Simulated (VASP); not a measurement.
Input of a VASP 6.6.1 run:

File INCAR:

```
  PREC = Accurate
  ENCUT = 600
  EDIFF = 1E-6
  ISMEAR = -1
  SIGMA = 0.05
  LREAL = F
  LASPH = T
  NELM = 120
  ALGO = Normal
  ISIF = 2
  LWAVE = F
  LCHARG = F
  GGA = CA
  NBANDS = 56
  GGA_COMPAT = F
```

KPOINTS

```
regular mesh
0
Gamma
  5 5 6
```

Contents of POSCAR:

```
HfO2
1.0
    5.0818811952      0.0000000000      0.0000000000
    0.0000000000      5.0885831197      0.0000000000
    0.0000000000      0.0000000000      4.8538784657
Hf O
4 8
Direct
    0.2206179456      0.7796681505      0.2718326631
    0.7206179456      0.7203318495      0.7281673369
    0.7793820544      0.2203318495      0.2718326631
    0.2793820544      0.2796681505      0.7281673369
    0.1756664640      0.1744328863      0.1072895883
    0.6756664640      0.3255671137      0.8927104117
    0.8243335360      0.8255671137      0.1072895883
    0.3243335360      0.6744328863      0.8927104117
    0.0000000000      0.5000000000      0.4993686868
    0.5000000000      0.0000000000      0.5006313132
    0.0000000000      0.0000000000      0.5788971943
    0.5000000000      0.5000000000      0.4211028057
```

Potentials or basis: VASP PAW LDA potentials, release 64 (Hf_pv, O).

Command:

```bash
$ cat potpaw_LDA.64/Hf_pv/POTCAR potpaw_LDA.64/O/POTCAR > POTCAR
$ mpirun -np 1 vasp_std > vasp.out
```

(1) What does it give for the pressure?

(2) What does it give for the largest force?

(3) What does it give for the band gap on the k mesh?

## Answers

(1) -2.9 GPa.

(2) 0.072 eV/Å.

(3) 3.64 eV.

Caveat: spin-orbit coupling is left out, which moves the levels of the heavy elements.

Time and hardware: the LDA single point behind this (12 atoms in its input) took 7.8 min (wall time) on one MPI rank of virtual AMD Turin. The host was shared, so the time is rough.
